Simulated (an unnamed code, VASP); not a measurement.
## Ta2N: VASP beside the unnamed code

```
Ta N
1.0
     2.70589    0.00522    0.02150
    -1.34843    2.91300   -0.03977
     0.03385   -0.05275    4.81608
Ta N
2 1
Direct
  0.67734 0.21136 0.68508
  0.31120 0.81561 0.27789
  0.01147 0.97303 0.03703
```

Change from the starting cell: all atoms moved at random, sigma 0.25 Å a component, cell strained at random, sigma 0.06.

Alike in both runs: task single point; functional PBE; k mesh 12 × 12 × 8; occupations gaussian, width 0.15 eV; no spin polarisation.

|  | VASP | unnamed code |
| --- | --- | --- |
| version | VASP 6.6.1 | unnamed code |
| potentials or method | VASP PAW PBE potentials, release 64 (Ta_pv, N) | scalar-relativistic, plane waves, PAW |
| plane-wave cutoff (eV) | 520 | 420 |
| valence electrons in the cell | 27 | 31 |

|  | VASP | unnamed code | unnamed code less VASP |
| --- | --- | --- | --- |
| gap on the k mesh at the Fermi level (eV) | none | none | - |
| pressure (GPa) | 83.0 | 80.9 | -2.09 |
| traceless stress, the component that is largest in VASP (GPa) | -57.91 | -56.62 | +1.290 |
| rms of the force components (eV/Å) | 7.511 | 7.259 | -0.2516 |

Atom by atom the forces differ by 0.275 eV/Å (rms over components). A gap of «none» marks a metal or a gap that the smearing closes. Both programs put the cell under a high pressure, so it lies far from rest at this level. The functional is the same, so the differences come from potentials, cutoffs and numerics. VASP's potentials hold 27 valence electrons a cell and the unnamed code's 31, so a difference there can come from the potentials and not from the codes.

Neither program's run includes spin-orbit coupling. Noted on VASP's run: the cell as given lies far from equilibrium.

Cost of the runs:

|  | VASP | unnamed code |
| --- | --- | --- |
| wall time | not given | 23 s |
| run on | 1 core | 2 threads |
| processor | AMD EPYC 7R13 (Zen 3) | Arm Neoverse V1 |
| launch command | `mpirun -np 1 vasp_std > vasp.out` | `dft run input.yaml --threads 2 --pin off --max-ram 5120MiB --backend cpu --events-out ev --progress --plain --runs-dir out` |

Each time is that of a single run on a shared host, so it is rough. A time includes anything else that the run computed. The unnamed code was a development build. These times show the scale of the cost.
